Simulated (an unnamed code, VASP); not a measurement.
## NaHfO in VASP and in the unnamed code

INCAR

```
SYSTEM = NaHfO
ALGO = Fast
EDIFF = 1E-7
EDIFFG = -0.01
ENCUT = 600
GGA = PE
IBRION = 2
ISIF = 3
ISMEAR = 0
LASPH = .True.
LCHARG = .False.
LREAL = .False.
LWAVE = .False.
NELM = 100
NSW = 100
PREC = Accurate
SIGMA = 0.1
```

Contents of KPOINTS:

```
k-points
0
Gamma
  12 8 6
  0 0 0
```

File POSCAR:

```
NaHfO
1.0
    3.1670510963      0.0000000000      0.0000000000
    0.0000000000      5.4379118906      0.0000000000
    0.0000000000      0.0000000000      6.4956020074
Na Hf O
2 2 2
Direct
    0.5000000000      0.0000000000      0.2831120048
    0.0000000000      0.5000000000      0.4891996070
    0.0000000000      0.0000000000      0.8216330073
    0.5000000000      0.5000000000      0.9595268911
    0.5000000000      0.7592244510      0.7233801723
    0.5000000000      0.2407755490      0.7233801723
```

Input for the unnamed code:

```yaml
crystal:
  lattice:
    - [3.1670510963, 0.0, 0.0]
    - [0.0, 5.4379118906, 0.0]
    - [0.0, 0.0, 6.4956020074]
  atoms:
    - { symbol: Na, position: [0.5, 0.0, 0.2831120048] }
    - { symbol: Na, position: [0.0, 0.5, 0.489199607] }
    - { symbol: Hf, position: [0.0, 0.0, 0.8216330073] }
    - { symbol: Hf, position: [0.5, 0.5, 0.9595268911] }
    - { symbol: O, position: [0.5, 0.759224451, 0.7233801723] }
    - { symbol: O, position: [0.5, 0.240775549, 0.7233801723] }
basis:
  ecutwfc: 420
kpoints:
  mp_grid: { grid: [12, 8, 6] }
hamiltonian:
  xc: pbe
scf:
  occupations: { method: gaussian, width: 0.1 }
output:
  forces: true
  stress: true
  eigenvalues: true
relax:
  adjacent_minimum: "off"
  f_tol: 0.01
  max_steps: 80
  cell: { stress_tol: 0.05 }
```

Change from the starting cell: the structure that the rattled cell fell into.

Alike in both runs: task relaxation of cell and atoms; functional PBE; k mesh 12 × 8 × 6; occupations gaussian, width 0.1 eV; no spin polarisation.

|  | VASP | unnamed code |
| --- | --- | --- |
| version | VASP 6.6.1 | unnamed code |
| potentials or method | VASP PAW PBE potentials, release 64 (Na_pv, Hf_pv, O), cutoff 600 eV | scalar-relativistic, plane waves, PAW |
| valence electrons in the cell | 46 | 82 |

|  | VASP | unnamed code | unnamed code less VASP |
| --- | --- | --- | --- |
| gap on the k mesh at the Fermi level, each at its own relaxed structure (eV) | none | none | - |
| relaxed volume (Å³/atom) | 18.59 | 18.66 | +0.070 |
| relaxed length of the cell vector where the two differ most (Å) | 3.157 | 3.165 | +0.0079 |

A gap of «none» marks a metal or a gap that the smearing closes. VASP's potentials hold 46 valence electrons a cell and the unnamed code's 82, so a difference there can come from the potentials and not from the codes.

Neither program's run includes spin-orbit coupling.

Run times:

|  | VASP | unnamed code |
| --- | --- | --- |
| wall time | not given | 208 s |
| run on | 1 core | 1 thread |
| processor | virtual AMD Turin | Intel Xeon Gold 6455B (Sapphire Rapids) |
| launch command | `mpirun -np 1 vasp_std > vasp.out` | `dft run input.yaml --threads 1 --pin off --max-ram 2560MiB --backend cpu --events-out ev --progress --plain --runs-dir out` |

Each run was timed once on a shared host, so it is rough. The unnamed code's time covers its whole relaxation, of 6 steps. The unnamed code was a development build. These times show the scale of the cost.
